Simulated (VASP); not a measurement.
The system is BaGaTe6.

```
Ga Ba Te
1.0
     6.14422    0.00000    0.00000
    -0.85193    6.08487    0.00000
    -0.85193   -0.97950    6.00551
Ga Ba Te
1 1 6
Direct
  0.00000 0.00000 0.00000
  0.50000 0.50000 0.50000
  0.74600 0.74600 0.08500
  0.08500 0.74600 0.74600
  0.74600 0.08500 0.74600
  0.25400 0.25400 0.91500
  0.25400 0.91500 0.25400
  0.91500 0.25400 0.25400
```

Base run:

```yaml
Program: VASP 6.6.1
Functional: PBE
Potentials_or_basis: VASP PAW PBE potentials, release 64 (Ga_d, Ba_sv, Te)
Cutoff: 500 eV
k_mesh: 3 × 3 × 3
Occupations: fermi-dirac, width 0.1 eV
Spin: no spin polarisation
```

Its results: band gap on the k mesh zero (an odd number of electrons rules out a gap without spin polarisation); pressure 29.3 GPa; largest force 9.032 eV/Å.

**Question.** The run is repeated on the same cell with these changes: functional from PBE to revPBE; occupations from fermi-dirac, width 0.1 eV to tetrahedron. What comes out?

**Answer.** Band gap on the k mesh zero (an odd number of electrons rules out a gap without spin polarisation); pressure 30.6 GPa; largest force 9.124 eV/Å.

Caveats: the cell stands under pressure; spin-orbit coupling is left out, which moves the levels of the heavy elements; an odd number of electrons without spin polarisation forces a metal; a magnetic or distorted state may lie lower; the PAW data sets were made with another functional, which shifts forces and pressure a little (at least some runs); tetrahedron occupations give inexact forces and stress in metals (at least some runs).

Wall time of the runs with 8 atoms in the input: revPBE single point, 63 s; PBE single point, 73 s. They ran on one MPI rank of Intel Xeon 8481C. Launch command: `mpirun -np 1 vasp_std > vasp.out`. This isn't a like-for-like benchmark. The hosts were shared, so the times are rough.
